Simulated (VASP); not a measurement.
# Ga (Cmce) in VASP: notebook

The runs below take Ga through single point, with PBE.

Everything below comes from runs of VASP 6.6.1. Logs are shortened: lines on timing, memory, paths and dates and some standing lists are left out, and cuts for length are marked.

**1. The cell of the first run**

Symmetry: Cmce, No. 64, orthorhombic system. The conventional cell has a = 4.622 Å, b = 7.746 Å, c = 4.546 Å, α = 90.00°, β = 90.00°, γ = 90.00°. Ga (site symmetry m) has 7 Ga at 2.53 to 2.84 Å within 3.3 Å.

**2. Single point, PBE**

File INCAR:

```
SYSTEM = Ga
ALGO     = Normal         ! electronic algorithm
EDIFF    = 1E-6           ! SCF threshold, eV
ENCUT    = 520            ! plane-wave cutoff, eV
GGA      = PE             ! functional
ISIF     = 2              ! what is computed and relaxed
ISMEAR   = -1             ! smearing method
LASPH    = .True.         ! aspherical terms in the spheres
LCHARG   = .False.        ! write CHGCAR
LREAL    = .False.        ! projectors in reciprocal space
LWAVE    = .False.        ! write WAVECAR
NBANDS   = 34             ! bands
NELM     = 60             ! most SCF steps
PREC     = Accurate       ! precision mode
SIGMA    = 0.1            ! smearing width, eV
```

File KPOINTS:

```
k-points
0
Gamma
  2 2 1
  0 0 0
```

File POSCAR:

```
Ga
1.0
    2.3107968683     -3.8729233244      0.0000000000
    2.3107968683      3.8729233244      0.0000000000
    0.0000000000      0.0000000000      4.5463111460
Ga
4
Direct
    0.8442122196      0.1557877804      0.0839449706
    0.6557877804      0.3442122196      0.5839449706
    0.1557877804      0.8442122196      0.9160550294
    0.3442122196      0.6557877804      0.4160550294
```

Potentials or basis: VASP PAW PBE potentials, release 64 (Ga_d).

Launch:

```bash
cat potpaw_PBE.64/Ga_d/POTCAR > POTCAR
mpirun -np 1 vasp_std > vasp.out
```

OUTCAR:

```text
SYSTEM = Ga
   EDIFF = 1E-6
   ENCUT = 520
   GGA = PE
   ISIF = 2
   ISMEAR = -1
   LASPH = .True.
   LREAL = .False.
   NELM = 60
   PREC = Accurate

 ion  position               nearest neighbor table
   1  0.844  0.156  0.084-   3 2.53   2 2.70   2 2.70   4 2.76   4 2.76   3 2.84   3 2.84
   2  0.656  0.344  0.584-   4 2.53   1 2.70   1 2.70   3 2.76   3 2.76   4 2.84   4 2.84
   3  0.156  0.844  0.916-   1 2.53   4 2.70   4 2.70   2 2.76   2 2.76   1 2.84   1 2.84
   4  0.344  0.656  0.416-   2 2.53   3 2.70   3 2.70   1 2.76   1 2.76   2 2.84   2 2.84

  LATTYP: Found a base centered orthorhombic cell.
 ALAT       =     4.6215937366
 B/A-ratio  =     1.6760120189
 C/A-ratio  =     0.9837106862

  Lattice vectors:

 A1 = (   2.3107968683,  -3.8729233244,   0.0000000000)
 A2 = (   2.3107968683,   3.8729233244,   0.0000000000)
 A3 = (   0.0000000000,   0.0000000000,   4.5463111460)

Analysis of symmetry for initial positions (statically):
=====================================================================
 Subroutine PRICEL returns:
 Original cell was already a primitive cell.

 Routine SETGRP: Setting up the symmetry group for a
 base centered orthorhombic supercell.

 Subroutine GETGRP returns: Found  8 space group operations
 (whereof  4 operations were pure point group operations)
 out of a pool of  8 trial point group operations.

The static configuration has the point symmetry C_2h.
 The point group associated with its full space group is D_2h.

Analysis of symmetry for dynamics (positions and initial velocities):
=====================================================================
 Subroutine PRICEL returns:
 Original cell was already a primitive cell.

 Routine SETGRP: Setting up the symmetry group for a
 base centered orthorhombic supercell.

 Subroutine GETGRP returns: Found  8 space group operations
 (whereof  4 operations were pure point group operations)
 out of a pool of  8 trial point group operations.

The dynamic configuration has the point symmetry C_2h.
 The point group associated with its full space group is D_2h.

 Subroutine INISYM returns: Found  8 space group operations
 (whereof  4 operations are pure point group operations),
 and found     1 'primitive' translations

----------------------------------------------------------------------------------------

                                     Primitive cell

  volume of cell :      81.3748

  direct lattice vectors                    reciprocal lattice vectors
     2.310796868 -3.872923324  0.000000000     0.216375575 -0.129101446  0.000000000
     2.310796868  3.872923324  0.000000000     0.216375575  0.129101446  0.000000000
     0.000000000  0.000000000  4.546311146     0.000000000  0.000000000  0.219958548

  length of vectors
     4.509913219  4.509913219  4.546311146     0.251963435  0.251963435  0.219958548

  position of ions in fractional coordinates (direct lattice)
     0.844212220  0.155787780  0.083944971
     0.655787780  0.344212220  0.583944971
     0.155787780  0.844212220  0.916055029
     0.344212220  0.655787780  0.416055029

  ion indices of the primitive-cell ions
   primitive index   ion index
                 1           1
                 2           2
                 3           3
                 4           4

----------------------------------------------------------------------------------------

 KPOINTS: k-points

Automatic generation of k-mesh.
 Grid dimensions read from file:
 generate k-points for:    2    2    1

 Generating k-lattice:

  Cartesian coordinates                     Fractional coordinates (reciprocal lattice)
     0.108187787 -0.064550723  0.000000000     0.500000000  0.000000000  0.000000000
     0.108187787  0.064550723  0.000000000     0.000000000  0.500000000  0.000000000
     0.000000000  0.000000000  0.219958548     0.000000000  0.000000000  1.000000000

  Length of vectors
     0.125981717  0.125981717  0.219958548

  Shift w.r.t. Gamma in fractional coordinates (k-lattice)
     0.000000000  0.000000000  0.000000000

 Subroutine IBZKPT returns following result:
 ===========================================

 Found      3 irreducible k-points:

 Following reciprocal coordinates:
            Coordinates               Weight
  0.000000  0.000000  0.000000      1.000000
  0.500000  0.000000  0.000000      2.000000
  0.500000  0.500000  0.000000      1.000000
   k-points           NKPTS =      3   k-points in BZ     NKDIM =      3   number of bands    NBANDS=     34
   number of dos      NEDOS =    301   number of ions     NIONS =      4
   total plane-waves  NPLWV =  46656
   dimension x,y,z NGX =    36 NGY =   36 NGZ =   36
   dimension x,y,z NGXF=    72 NGYF=   72 NGZF=   72
   ions per type =               4
   NGX,Y,Z   is equivalent  to a cutoff of  13.27, 13.27, 13.16 a.u.
   NGXF,Y,Z  is equivalent  to a cutoff of  26.54, 26.54, 26.33 a.u.
 SYSTEM =  Ga
   PREC   = accura    normal or accurate (medium, high low for compatibility)
   ISTART =      0    job   : 0-new  1-cont  2-samecut
   ICHARG =      2    charge: 1-file 2-atom 10-const
   ISPIN  =      1    spin polarized calculation?
   LNONCOLLINEAR =      F non collinear calculations
   LSORBIT =      F    spin-orbit coupling
   LASPH  =      T    aspherical Exc in radial PAW
   ENCUT  =  520.0 eV  38.22 Ry    6.18 a.u.   8.39  8.39  8.45*2*pi/ulx,y,z
   NELM   =     60;   NELMIN=  2; NELMDL= -5     # of ELM steps
   EDIFF  = 0.1E-05   stopping-criterion for ELM
   LREAL  =      F    real-space projection
   EDIFFG = 0.1E-04   stopping-criterion for IOM
   NSW    =      0    number of steps for IOM
   IBRION =     -1    ionic relax: 0-MD 1-quasi-New 2-CG
   NFREE  =      0    steps in history (QN), initial steepest desc. (CG)
   ISIF   =      2    stress and relaxation
   ISYM   =      2    0-nonsym 1-usesym 2-fastsym
   POTIM  = 0.5000    time-step for ionic-motion
   TEBEG  =    0.0;   TEEND  =   0.0 temperature during run
   PSTRESS=    0.0 pullay stress
   NELECT =      52.0000    total number of electrons
   NUPDOWN=      -1.0000    fix difference up-down
   EMIN   =  10.00;   EMAX   =-10.00  energy-range for DOS
   EFERMI =   0.00;   METHOD = LEGACY
   ISMEAR =    -1;   SIGMA  =   0.10  broadening in eV -4-tet -1-fermi 0-gaus
   EFERMI_NEDOS =   21; number of points for ismear=-14 and -15
   IALGO  =     38    algorithm
   IMIX   =      4    mixing-type and parameters
     AMIX     =   0.40;   BMIX     =  1.00
     AMIX_MAG =   1.60;   BMIX_MAG =  1.00
  volume/ion in A,a.u.               =      20.34       137.29
  Fermi-wavevector in a.u.,A,eV,Ry     =   1.410087  2.664679 27.053093  1.988346
  Thomas-Fermi vector in A             =   2.532077
   LORBIT       =      0    0 simple, 1 ext, 2 COOP (PROOUT), +10 PAW based schemes
   GGA     = PE    functional components
   LHFCALC =     F    Hartree Fock is set to
   AEXX    =    0.0000 exact exchange contribution
   IVDW    =     0    specifies the selected vdW correction
   LEPSILON=     F    determine dielectric tensor
   LRPA    =     F    only Hartree local field effects (RPA)
 non-spin polarized calculation
  energy-cutoff  :      520.00
  volume of cell :       81.37
 maximum number of plane-waves:      2206
 NGX is ok and might be reduce to    36
   NGX = 17   NGY = 17   NGZ = 17

 number of electron      52.0000003 magnetization

 Free energy of the ion-electron system (eV)
  ---------------------------------------------------
  ext. energy  EPLUGINS =         0.00000000
  ---------------------------------------------------
  free energy    TOTEN  =        -8.96076284 eV

  energy without entropy =       -8.95999173  energy(sigma->0) =       -8.96037728

 E-fermi :   4.7986     XC(G=0): -10.3491

 val. band max:        4.0845290993   @ k =   0.0000   0.0000   0.0000
 cond. band min:       5.6693322140   @ k =   0.0000   0.0000   0.0000
 fundamental gap:      1.5848031147
 Fermi energy:         4.7986279825

 k-point     1 :       0.0000    0.0000    0.0000
  band No.  band energies     occupation
      1     -10.1517      2.00000
      2     -10.1498      2.00000
      3     -10.1360      2.00000
      4     -10.1201      2.00000
      5     -10.0685      2.00000
      6     -10.0157      2.00000
[... 26 lines left out ...]
     33      11.5278      0.00000
     34      11.9473      0.00000

 k-point     2 :       0.5000    0.0000    0.0000
  band No.  band energies     occupation
      1     -10.1691      2.00000
      2     -10.1691      2.00000
      3     -10.0851      2.00000
      4     -10.0851      2.00000
      5     -10.0716      2.00000
      6     -10.0716      2.00000
[... 26 lines left out ...]
     33      11.6785      0.00000
     34      11.6785      0.00000

 k-point     3 :       0.5000    0.5000    0.0000
  band No.  band energies     occupation
      1     -10.2389      2.00000
      2     -10.1554      2.00000
      3     -10.1037      2.00000
      4     -10.1016      2.00000
      5     -10.0886      2.00000
      6     -10.0385      2.00000
[... 26 lines left out ...]
     33      11.9883      0.00000
     34      13.0270      0.00000

------------------------ aborting loop because EDIFF is reached ----------------------------------------

  FORCE on cell =-STRESS in cart. coord.  units (eV):
  Direction    XX          YY          ZZ          XY          YZ          ZX
  --------------------------------------------------------------------------------------
  -------------------------------------------------------------------------------------
  Total       -1.5575809      3.5737270      9.8016919      0.0000000      0.0000000      0.0000000
  in kB      -30.6670054     70.3626422    192.9842252      0.0000000      0.0000000      0.0000000
  external PRESSURE =      77.5599540 kB  Pullay stress =       0.0000000 kB

 VOLUME and BASIS-vectors are now :
 -----------------------------------------------------------------------------
  energy-cutoff  :      520.00
  volume of cell :       81.37
      direct lattice vectors                 reciprocal lattice vectors
     2.310796868 -3.872923324  0.000000000     0.216375575 -0.129101446  0.000000000
     2.310796868  3.872923324  0.000000000     0.216375575  0.129101446  0.000000000
     0.000000000  0.000000000  4.546311146     0.000000000  0.000000000  0.219958548

 POSITION                                       TOTAL-FORCE (eV/Angst)
 -----------------------------------------------------------------------------------
      2.31080     -2.66622      0.38164         0.000000      0.761018      0.669256
      2.31080     -1.20671      2.65480         0.000000     -0.761018      0.669256
      2.31080      2.66622      4.16467         0.000000     -0.761018     -0.669256
      2.31080      1.20671      1.89152         0.000000      0.761018     -0.669256
 -----------------------------------------------------------------------------------
    total drift:                                0.000000      0.000000     -0.000000

  FREE ENERGIE OF THE ION-ELECTRON SYSTEM (eV)
  ---------------------------------------------------
  free  energy   TOTEN  =        -8.9607628374 eV

  energy  without entropy=       -8.9599917268  energy(sigma->0) =       -8.96037728
```

It took 9 s on 1 thread of Intel Xeon Platinum 8488C (Sapphire Rapids), shared host; peak memory 0.19 GiB.

The run converged, but its numbers aren't listed here, since they failed a check.

Caveat: the k points lie up to 1.38 Å⁻¹ apart; the mesh shows a gap though the element is a metal; forces of over 1 eV/Å act on the atoms, so gaps and moduli don't describe the material at rest.

**3. Single point, PBE**

File INCAR:

```
  ALGO = Normal
  EDIFF = 1E-7
  ENCUT = 520
  GGA = PE
  ISIF = 2
  ISMEAR = -1
  LASPH = True
  LCHARG = True
  LELF = True
  LREAL = False
  LVHAR = True
  LWAVE = False
  NBANDS = 34
  NELM = 80
  PREC = Accurate
  SIGMA = 0.1
```

File KPOINTS:

```
k-points
0
Gamma
  2 2 2
```

POSCAR is that of step 2.

Potentials or basis: VASP PAW PBE potentials, release 64 (Ga_d).

Launch:

```bash
cat potpaw_PBE.64/Ga_d/POTCAR > POTCAR
mpirun -np 1 vasp_std > vasp.out
```

Wall time 14 s (1 thread of Intel Xeon Platinum 8488C (Sapphire Rapids), shared host); peak memory 0.2 GiB.

It converged, with:

| Item | Value |
| --- | --- |
| Free energy | -10.2470 eV |
| Pressure | 5.0 GPa |
| Largest force | 0.884 eV/Å |
| Band gap on the k mesh | zero (band 26 reaches 4.73 eV, above the bottom of band 27 at 3.76 eV) |

Forces in eV/Å, atoms in the order of the input:
```
Ga   0.000  0.857  0.219
Ga   0.000 -0.857  0.219
Ga   0.000 -0.857 -0.219
Ga   0.000  0.857 -0.219
```

Stress tensor (GPa, compression positive):
```
11.70  0.00  0.00
 0.00  0.36  0.00
 0.00  0.00  2.87
```

Levels at points of the mesh, in eV from the Fermi level:
| k point | band 24 | band 25 | band 26 | band 27 | band 28 | band 29 |
| --- | --- | --- | --- | --- | --- | --- |
| (0.00, 0.00, 0.00) | -1.69 | -1.39 | -0.48 | 1.08 | 1.11 | 1.18 |
| (0.50, 0.00, 0.00) | -3.23 | -0.93 | -0.93 | 1.11 | 1.11 | 4.17 |
| (0.50, 0.50, 0.00) | -2.94 | -1.30 | -1.03 | 1.35 | 1.51 | 3.38 |
| (0.00, 0.00, 0.50) | -0.16 | 0.21 | 0.21 | 0.29 | 0.29 | 2.29 |
| (0.50, 0.00, 0.50) | -5.78 | -1.23 | -1.23 | 0.69 | 0.69 | 7.08 |
| (0.50, 0.50, 0.50) | -5.10 | -0.97 | -0.97 | -0.77 | -0.77 | 6.88 |

Caveat: the k points lie up to 0.79 Å⁻¹ apart.

**4. Single point, PBE**

File INCAR:

```
SYSTEM = Ga
ALGO = Normal
EDIFF = 1E-6
ENCUT = 520
GGA = PE
ISIF = 2
ISMEAR = -1
LASPH = .True.
LCHARG = .False.
LREAL = .False.
LWAVE = .False.
NBANDS = 34
NELM = 80
PREC = Accurate
SIGMA = 0.1
```

File KPOINTS:

```
k-points
0
Gamma
  3 3 3
  0 0 0
```

POSCAR is that of step 3.

Launch:

```bash
cat potpaw_PBE.64/Ga_d/POTCAR > POTCAR
mpirun -np 1 vasp_std > vasp.out
```

It took 14 s on 1 thread of Intel Xeon Platinum 8488C (Sapphire Rapids), shared host; peak memory 0.2 GiB.

Results (log left out):

| Item | Value |
| --- | --- |
| Free energy | -11.6872 eV |
| Pressure | 0.5 GPa |
| Largest force | 0.150 eV/Å |

Forces on the atoms (eV/Å):
```
Ga   0.000  0.146  0.032
Ga   0.000 -0.146  0.032
Ga   0.000 -0.146 -0.032
Ga   0.000  0.146 -0.032
```

Stress tensor (GPa, compression positive):
```
-1.43  0.00  0.00
 0.00  2.60  0.00
 0.00  0.00  0.32
```

Levels at points of the mesh, in eV from the Fermi level:
| k point | band 23 | band 24 | band 25 | band 26 | band 27 | band 28 | band 29 | band 30 |
| --- | --- | --- | --- | --- | --- | --- | --- | --- |
| (0.00, 0.00, 0.00) | -3.41 | -1.88 | -1.55 | -0.54 | 0.99 | 1.04 | 1.14 | 4.99 |

Caveat: the k points lie up to 0.53 Å⁻¹ apart.

(Part 1 of 2 ends here.)
